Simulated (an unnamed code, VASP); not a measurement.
Two plane-wave programs on Al2O3

```
CELL_PARAMETERS angstrom
0.00000 0.00000 -2.99543
-4.62895 0.00000 0.00000
-3.85731 9.60880 0.00000
ATOMIC_POSITIONS crystal
Al 0.50000 0.82224 0.91540
Al 0.50000 0.20347 0.25380
Al 0.00000 0.45690 0.75380
Al 0.00000 0.56881 0.41540
O 0.50000 0.59471 0.80720
O 0.00000 0.51285 0.58460
O 0.00000 0.97666 0.30720
O 0.00000 0.04905 0.86200
O 0.50000 0.43099 0.36200
O 0.50000 0.42950 0.08460
```

Alike in both runs: task single point; functional r2SCAN; k mesh 7 × 5 × 3; occupations gaussian, width 0.05 eV; no spin polarisation.

|  | VASP | unnamed code |
| --- | --- | --- |
| version | VASP 6.6.1 | unnamed code |
| potentials or method | VASP PAW PBE potentials, release 64 (Al, O) | scalar-relativistic, plane waves, PAW |
| plane-wave cutoff (eV) | 660 | 500 |
| valence electrons in the cell | 48 | 48 |

```csv
,VASP,unnamed code,unnamed code less VASP
gap on the k mesh at the Fermi level (eV),2.70,2.70,-0.007
least direct gap on the mesh (eV),2.71,2.70,-0.007
pressure (GPa),-3.8,-3.5,+0.32
"traceless stress, the component that is largest in VASP (GPa)",-5.55,-5.48,+0.067
rms of the force components (eV/Å),1.048,1.036,-0.0120
```

VASP's potentials were made for PBE, not for r2SCAN. Atom by atom the forces differ by 0.027 eV/Å (rms over components). With one functional, cell and mesh, what is left measures potentials, basis and numerics.

Time and hardware:

|  | VASP | unnamed code |
| --- | --- | --- |
| wall time | not given | 17 s |
| run on | 1 core | 2 threads |
| processor | virtual AMD Turin | Arm Neoverse V2 |
| launch command | `mpirun -np 1 vasp_std > vasp.out` | `dft run input.yaml --threads 2 --pin off --max-ram 5120MiB --backend cpu --events-out ev --progress --plain --runs-dir out` |

Each time is that of a single run on a shared host, so it is rough. A time includes anything else that the run computed. The unnamed code was a development build. These times show the scale of the cost.
